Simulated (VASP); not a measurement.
# CdSe: single point with PBE

Crystal: CdSe.

```xyz
2
Lattice="0.0000 2.9796 2.9796 2.9796 0.0000 2.9796 2.9796 2.9796 0.0000" Properties=species:S:1:pos:R:3 pbc="T T T"
Se    1.4898    1.4898    1.4898
Cd    0.0000    0.0000    0.0000
```

```
Program                 : VASP 6.6.1
Task                    : single point
Functional              : PBE
Potentials or basis     : VASP PAW PBE potentials, release 64 (Se, Cd)
Cutoff                  : 400 eV
k mesh                  : 7 × 7 × 7
Occupations             : fermi-dirac, width 0.1 eV
Spin                    : no spin polarisation
Dipole correction       : no
k mesh for the DOS      : 11 × 11 × 11
Occupations for the DOS : tetrahedron
Further INCAR settings  : ALGO = Normal; EDIFF = 1e-06
```

```yaml
Valence_electrons_inside_the_program's_atomic_spheres: Se 3.90; Cd 10.36
```

Levels at points of the mesh, in eV from the valence-band top:
| k point | band 5 | band 6 | band 7 | band 8 | band 9 | band 10 | band 11 | band 12 | band 13 |
| --- | --- | --- | --- | --- | --- | --- | --- | --- | --- |
| (0.00, 0.00, 0.00) | -7.72 | -7.72 | 0.00 | 0.00 | 0.00 | 0.73 | 5.93 | 5.93 | 5.93 |

It used 33 s of CPU time on 1 thread of Intel Xeon 8481C, with other jobs on the host.
